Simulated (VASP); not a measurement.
Set up this calculation in VASP 6.6.1, as the native input.

```yaml
Task: single point
Functional: PBE
Potentials_or_basis: VASP PAW PBE potentials, release 64 (Si, Br)
Cutoff: 500 eV
k_mesh: 5 × 5 × 5
Occupations: gaussian, width 0.2 eV
Spin: no spin polarisation
Dipole_correction: no
Further_INCAR_settings: ALGO = Normal; EDIFF = 1e-06; NBANDS = 18
```

The structure of Si3Br lies in POSCAR:

```
Si3Br
1.0
    4.8421230829      0.0000000000      0.0000000000
   -2.4210615414      4.1934015980      0.0000000000
    0.0000000000      0.0000000000      5.0414172673
Si Br
3 1
Direct
    0.1664911227      0.8335088773      0.5000000000
    0.1664911227      0.3329822455      0.5000000000
    0.6670177545      0.8335088773      0.5000000000
    0.6666666667      0.3333333333      0.0000000000
```

The cell was generated, and may not be a known phase.

The input as run:

INCAR

```
SYSTEM = Si3Br
ALGO = Normal
EDIFF = 1E-6
ENCUT = 500
GGA = PE
GGA_COMPAT = .False.
ISIF = 2
ISMEAR = 0
LASPH = .True.
LCHARG = .False.
LREAL = .False.
LWAVE = .False.
NBANDS = 18
NELM = 120
PREC = Accurate
SIGMA = 0.2
```

KPOINTS

```
k-points
0
Gamma
  5 5 5
  0 0 0
```

Potentials or basis: VASP PAW PBE potentials, release 64 (Si, Br).

The run is started by

```console
$ cat potpaw_PBE.64/Si/POTCAR potpaw_PBE.64/Br/POTCAR > POTCAR
$ mpirun -np 1 vasp_std > vasp.out
```

Results of the run:

The pressure is 0.3 GPa. The largest force is 0.021 eV/Å and the band gap on the k mesh is zero (an odd number of electrons rules out a gap without spin polarisation).

Caveat: an odd number of electrons without spin polarisation forces a metal; a magnetic or distorted state may lie lower.

Wall time 24 s on 1 thread of Intel(R) Xeon(R) Processor (Emerald Rapids), on a shared host, peak memory 0.21 GiB.
